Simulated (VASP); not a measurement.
Set up this calculation in VASP 6.6.1, as the native input.

```
Task                   : single point
Functional             : PBEsol
Potentials or basis    : VASP PAW PBE potentials, release 64 (Ba_sv, Ti_sv, O_h)
Cutoff                 : 1340 eV
k mesh                 : 6 × 6 × 6
Occupations            : gaussian, width 0.02 eV
Spin                   : no spin polarisation
Dipole correction      : no
Further INCAR settings : ALGO = Normal; EDIFF = 1e-06; NBANDS = 28
```

The structure of BaTiO3 lies in POSCAR:

```
BaTiO3
1.0
    3.9855000000      0.0000000000      0.0000000000
    0.0000000000      2.8369000000      2.8451500000
    0.0000000000     -2.8369000000      2.8451500000
Ba Ti O
1 1 3
Direct
    0.0000000000      0.0000000000      0.0000000000
    0.5000000000      0.5124000000      0.5124000000
    0.0000000000      0.4874000000      0.4874000000
    0.5000000000      0.5052400000      0.9918400000
    0.5000000000      0.9918400000      0.5052400000
```

The input as run:

INCAR

```
ALGO = Normal
EDIFF = 1E-6
ENCUT = 1340
GGA = PS
GGA_COMPAT = F
ISIF = 2
ISMEAR = 0
LASPH = T
LCHARG = T
LELF = T
LREAL = F
LVHAR = T
LWAVE = F
NBANDS = 28
NELM = 120
PREC = Accurate
SIGMA = 0.02
```

KPOINTS

```
k-points
0
Gamma
  6 6 6
```

Potentials or basis: VASP PAW PBE potentials, release 64 (Ba_sv, Ti_sv, O_h).

Run with:

```sh
$ cat potpaw_PBE.64/Ba_sv/POTCAR potpaw_PBE.64/Ti_sv/POTCAR potpaw_PBE.64/O_h/POTCAR > POTCAR
$ mpirun -np 1 vasp_std > vasp.out
```

It gave:

The pressure is -2.3 GPa and the largest force is 0.287 eV/Å. The band gap on the k mesh is 1.81 eV (least direct gap 2.01 eV).

Caveat: the PAW data sets were made with another functional, which shifts forces and pressure a little; spin-orbit coupling is left out, which moves the levels of the heavy elements.

Run time: 10 min on 1 thread of AMD EPYC 7R43 64-Core Processor (Zen 3), on a shared host, peak memory 0.54 GiB.
